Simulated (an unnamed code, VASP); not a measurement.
**Two plane-wave programs on LiTaO3**

File INCAR:

```
SYSTEM = LiTaO3
ALGO = Normal ; EDIFF = 1E-6
ENCUT = 750 ; GGA = PS
GGA_COMPAT = .FALSE. ; ISIF = 2
ISMEAR = 0 ; LASPH = .TRUE.
LCHARG = .FALSE. ; LREAL = .FALSE.
LWAVE = .FALSE. ; NBANDS = 43
NELM = 120 ; PREC = Accurate
SIGMA = 0.01
```

Contents of KPOINTS:

```
k-points
0
G
  6 6 6
  0 0 0
```

Contents of POSCAR:

```
LiTaO3
1.0
    2.5769999997      1.4878316419      4.5943333305
   -2.5769999997      1.4878316419      4.5943333305
    0.0000000000     -2.9756632887      4.5943333289
Li Ta O
2 2 6
Direct
    0.7483439987      0.7483439987      0.7483439987
    0.2483439987      0.2483439987      0.2483439987
    1.0016372787      1.0016372787      1.0016372787
    0.5016372787      0.5016372787      0.5016372787
    0.2539895787      0.6302696047      0.8746595392
    0.6302696047      0.8746595392      0.2539895787
    0.8746595392      0.2539895787      0.6302696047
    0.3746595392      0.1302696047      0.7539895787
    0.7539895787      0.3746595392      0.1302696047
    0.1302696047      0.7539895787      0.3746595392
```

Input for the unnamed code:

```yaml
crystal:
  lattice:
    - [2.5769999997, 1.4878316419, 4.5943333305]
    - [-2.5769999997, 1.4878316419, 4.5943333305]
    - [0.0, -2.9756632887, 4.5943333289]
  atoms:
    - { symbol: Li, position: [0.7483439987, 0.7483439987, 0.7483439987] }
    - { symbol: Li, position: [0.2483439987, 0.2483439987, 0.2483439987] }
    - { symbol: Ta, position: [1.0016372787, 1.0016372787, 1.0016372787] }
    - { symbol: Ta, position: [0.5016372787, 0.5016372787, 0.5016372787] }
    - { symbol: O, position: [0.2539895787, 0.6302696047, 0.8746595392] }
    - { symbol: O, position: [0.6302696047, 0.8746595392, 0.2539895787] }
    - { symbol: O, position: [0.8746595392, 0.2539895787, 0.6302696047] }
    - { symbol: O, position: [0.3746595392, 0.1302696047, 0.7539895787] }
    - { symbol: O, position: [0.7539895787, 0.3746595392, 0.1302696047] }
    - { symbol: O, position: [0.1302696047, 0.7539895787, 0.3746595392] }
basis:
  ecutwfc: 420
  xc_grid: 2
kpoints:
  mp_grid: { grid: [6, 6, 6] }
hamiltonian:
  xc: pbesol
  pseudopotentials: { kind: paw, paw: { folder: soft_1 } }
scf:
  occupations: { method: fixed }
output:
  forces: true
  stress: true
  eigenvalues: true
  polarization: {}
```

Change from the starting cell: polar distortion scaled by 0.10.

Alike in both runs: task single point; functional PBEsol; k mesh 6 × 6 × 6; no spin polarisation.

|  | VASP | unnamed code |
| --- | --- | --- |
| version | VASP 6.6.1 | unnamed code |
| potentials or method | VASP PAW PBE potentials, release 64 (Li_sv, Ta_pv, O), cutoff 750 eV | scalar-relativistic, plane waves, PAW |
| occupations | gaussian, width 0.01 eV | fixed |
| valence electrons in the cell | 64 | 68 |

```tsv
	VASP	unnamed code	unnamed code less VASP
gap on the k mesh at the Fermi level (eV)	3.24	3.30	+0.052
least direct gap on the mesh (eV)	3.31	3.37	+0.059
pressure (GPa)	0.6	-0.3	-0.83
traceless stress, the component that is largest in VASP (GPa)	-1.61	-1.55	+0.059
rms of the force components (eV/Å)	0.017	0.029	+0.0125
```

VASP's potentials were made for PBE, not for PBEsol, and the unnamed code warns of the same on its side. Atom by atom the forces differ by 0.018 eV/Å (rms over components). VASP's potentials hold 64 valence electrons a cell and the unnamed code's 68, so a difference there can come from the potentials and not from the codes.

Spin-orbit coupling is off throughout.

Cost of the runs:

- unnamed code: 5.8 s of wall time on 8 threads of an Intel Xeon Platinum 8259CL (Skylake/Cascade Lake), started by `dft run input.yaml --threads 8 --pin off --max-ram 22528MiB --backend cpu --events-out ev --progress --plain --runs-dir out`.

Each time is that of a single run on a shared host, so it is rough. A time includes anything else that the run computed. The unnamed code was a development build. These times show the scale of the cost.
